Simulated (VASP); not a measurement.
Here is a VASP 6.6.1 calculation.

INCAR

```
ALGO     = Normal         # electronic algorithm
EDIFF    = 1E-6           # SCF threshold, eV
ENCUT    = 600            # plane-wave cutoff, eV
GGA_COMPAT= F            
ISIF     = 2              # what is computed and relaxed
ISMEAR   = 1              # smearing method
ISPIN    = 2              # spin polarisation
LASPH    = T              # aspherical terms in the spheres
LCHARG   = F              # write CHGCAR
LMAXMIX  = 4              # l up to which the mixer works
LORBIT   = 11             # projections on sites
LREAL    = F              # projectors in reciprocal space
LWAVE    = F              # write WAVECAR
MAGMOM   = 2.5 0          # initial moments
NBANDS   = 18             # bands
NELM     = 200            # most SCF steps
PREC     = Accurate       # precision mode
SIGMA    = 0.1            # smearing width, eV
```

The input KPOINTS:

```
k-points
0
Gamma
  9 9 9
```

Contents of POSCAR:

```
CoO
1.0
    1.5054700000      0.8691830000      2.4399270000
   -1.5054700000      0.8691830000      2.4399270000
    0.0000000000     -1.7383660000      2.4399270000
Co O
1 1
Direct
    0.0000000000      0.0000000000      0.0000000000
    0.5000000000      0.5000000000      0.5000000000
```

Potentials or basis: VASP PAW LDA potentials, release 64 (Co, O).

Command:

```sh
$ cat potpaw_LDA.64/Co/POTCAR potpaw_LDA.64/O/POTCAR > POTCAR
$ mpirun -np 1 vasp_std > vasp.out
```

Problem. Estimate the site moments.

Solution. Co +2.38; O +0.29 μB.

Problem. What does it give for the pressure?

Solution. -20.0 GPa.

Problem. Predict the net moment.

Solution. 2.73 μB per cell.

Stress tensor (GPa, compression positive):
```
-19.93   0.00   0.00
  0.00 -19.93   0.00
  0.00   0.00 -20.20
```

Caveat: the cell stands under tension; a cell with one magnetic atom can't hold antiferromagnetic order, which such compounds often take.

Cost: the LDA single point behind this (2 atoms in its input) took 47 s of wall time on one MPI rank of Intel Xeon 8481C. The host was shared with other jobs.
